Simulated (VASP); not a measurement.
Set up this calculation in VASP 6.6.1, as the native input.

* Task: single point
* Functional: PBE
* Potentials or basis: VASP PAW PBE potentials, release 64 (C)
* Cutoff: 520 eV
* k mesh: 2 × 2 × 1
* Occupations: fermi-dirac, width 0.05 eV
* Spin: no spin polarisation
* Dipole correction: no
* Further INCAR settings: LREAL = Auto; ALGO = Normal; EDIFF = 1e-07; NBANDS = 51

The structure of C lies in POSCAR:

```
C
1.0
    7.3980000000      0.0000000000      0.0000000000
   -3.6990000000      6.4068560000      0.0000000000
    0.0000000000      0.0000000000     13.0000000000
C
18
Direct
   -0.0063368811     -0.0096459168      0.1027076923
    0.2022437832      0.1024059227      0.1141384615
   -0.0062346320      0.3299746397      0.1032461538
    0.2122537642      0.4340506482      0.1020692308
   -0.0227131372      0.6460579105      0.1006384615
    0.2134299712      0.7620586447      0.0976230769
    0.3168322345      0.0006555477      0.1050076923
    0.5472654444      0.1083995020      0.1063923077
    0.3214256010      0.3115724780      0.1000153846
    0.5499062989      0.4437433899      0.1049461538
    0.3210688000      0.6765252723      0.0889461538
    0.5588627828      0.7860953953      0.0858538462
    0.6572786297      0.0046356591      0.0993230769
    0.8948172260      0.1054495372      0.1006692308
    0.6542409309      0.3208906209      0.1026153846
    0.8804026759      0.4271205721      0.0983076923
    0.6672920360      0.6645381135      0.1009384615
    0.8920378108      0.7755598066      0.0987692308
```

One way to write it, as run:

INCAR

```
SYSTEM = C
PREC     = Accurate       ! precision mode
ENCUT    = 520            ! plane-wave cutoff, eV
EDIFF    = 1E-7           ! SCF threshold, eV
ISMEAR   = -1             ! smearing method
SIGMA    = 0.05           ! smearing width, eV
LREAL    = Auto         
LASPH    = .True.         ! aspherical terms in the spheres
NELM     = 80             ! most SCF steps
ALGO     = Normal         ! electronic algorithm
ISIF     = 2              ! what is computed and relaxed
LWAVE    = .False.        ! write WAVECAR
LCHARG   = .False.        ! write CHGCAR
GGA      = PE             ! functional
NBANDS   = 51             ! bands
```

KPOINTS

```
Automatic mesh
0
Gamma
  2 2 1
  0 0 0
```

Potentials or basis: VASP PAW PBE potentials, release 64 (C).

Command:

```sh
$ cat potpaw_PBE.64/C/POTCAR > POTCAR
$ mpirun -np 1 vasp_std > vasp.out
```

Results of the run:

```yaml
Largest_force: 12.570 eV/Å
```

Caveat: the k points lie up to 0.49 Å⁻¹ apart; the atoms stand as in a frame of molecular dynamics; there is no dipole correction, which matters where the two faces differ.

Run time: 9.8 min on 1 thread of Intel Xeon 8259CL (shared host), peak memory 0.6 GiB.
